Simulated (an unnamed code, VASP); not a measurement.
# Cr in VASP and in the unnamed code

The input INCAR:

```
SYSTEM = Cr
  ALGO = Fast
  EDIFF = 1E-6
  ENCUT = 520
  GGA = PE
  ISIF = 2
  ISMEAR = 0
  LASPH = .True.
  LCHARG = .False.
  LREAL = .False.
  LWAVE = .False.
  NBANDS = 12
  NELM = 100
  PREC = Accurate
  SIGMA = 0.05
```

KPOINTS

```
k-points
0
Gamma
  22 22 22
  0 0 0
```

File POSCAR:

```
Cr
1.0
   -1.4241107220      1.4241107220      1.4241107220
    1.4241107220     -1.4241107220      1.4241107220
    1.4241107220      1.4241107220     -1.4241107220
Cr
1
Direct
    0.0000000000      0.0000000000      0.0000000000
```

Input for the unnamed code:

```yaml
crystal:
  lattice:
    - [-1.424110722, 1.424110722, 1.424110722]
    - [1.424110722, -1.424110722, 1.424110722]
    - [1.424110722, 1.424110722, -1.424110722]
  atoms:
    - { symbol: Cr, position: [0.0, 0.0, 0.0] }
basis:
  ecutwfc: 420
  ecutrho_ratio: 4
kpoints:
  mp_grid: { grid: [22, 22, 22] }
hamiltonian:
  xc: pbe
scf:
  occupations: { method: gaussian, width: 0.05 }
output:
  forces: true
  stress: true
  eigenvalues: true
```

Alike in both runs: task single point; functional PBE; k mesh 22 × 22 × 22; occupations gaussian, width 0.05 eV; no spin polarisation.

|  | VASP | unnamed code |
| --- | --- | --- |
| version | VASP 6.6.1 | unnamed code |
| potentials or method | VASP PAW PBE potentials, release 64 (Cr_pv) | scalar-relativistic, plane waves, PAW |
| plane-wave cutoff (eV) | 520 | 420 |
| valence electrons in the cell | 12 | 14 |

```csv
,VASP,unnamed code,unnamed code less VASP
gap on the k mesh at the Fermi level (eV),none,none,-
pressure (GPa),-0.2,0.0,+0.24
```

A gap of «none» marks a metal or a gap that the smearing closes. VASP's potentials hold 12 valence electrons a cell and the unnamed code's 14, so a difference there can come from the potentials and not from the codes.

Run times:

|  | VASP | unnamed code |
| --- | --- | --- |
| wall time | not given | 4 s |
| run on | 1 core | 1 thread |
| processor | AMD EPYC 9R45 (Zen 5) | Arm Neoverse N1 |
| launch command | `mpirun -np 1 vasp_std > vasp.out` | `dft run input.yaml --threads 1 --pin off --max-ram 2560MiB --backend cpu --events-out ev --progress --plain --runs-dir out` |

Each run was timed once on a shared host, so it is rough. A run may also have computed things that aren't shown. The unnamed code was a development build.
